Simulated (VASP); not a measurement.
MgO, 2 atoms in the cell. It takes space group Fm-3m (No. 225, cubic). The conventional cell has a = 4.322 Å, b = 4.322 Å, c = 4.322 Å, α = 90.00°, β = 90.00°, γ = 90.00°. Within 2.9 Å of Mg (site symmetry m-3m) lie 6 O at 2.16 Å. Within 2.9 Å of O (site symmetry m-3m) lie 6 Mg at 2.16 Å. 

```yaml
Program: VASP 6.6.1
Task: single point
Functional: PBE
Potentials_or_basis: VASP PAW PBE potentials, release 64 (Mg_sv, O)
Cutoff: 840 eV
k_mesh: 9 × 9 × 9
Occupations: gaussian, width 0.05 eV
Spin: no spin polarisation
Dipole_correction: no
Further_INCAR_settings: ALGO = Normal; EDIFF = 1e-06; NBANDS = 15
```

Potentials or basis: VASP PAW PBE potentials, release 64 (Mg_sv, O).

Run with:

```console
$ cat potpaw_PBE.64/Mg_sv/POTCAR potpaw_PBE.64/O/POTCAR > POTCAR
$ mpirun -np 1 vasp_std > vasp.out
```

Hardware: 1 thread of Intel(R) Xeon(R) Platinum 8259CL CPU @ 2.50GHz (Skylake/Cascade Lake) (shared host).

Task: How long does it take, and how much memory?

Result: Wall time 20 s on 1 thread of Intel(R) Xeon(R) Platinum 8259CL CPU @ 2.50GHz (Skylake/Cascade Lake), on a shared host, peak memory 0.17 GiB. Counts: scf iterations 12, k points 35.
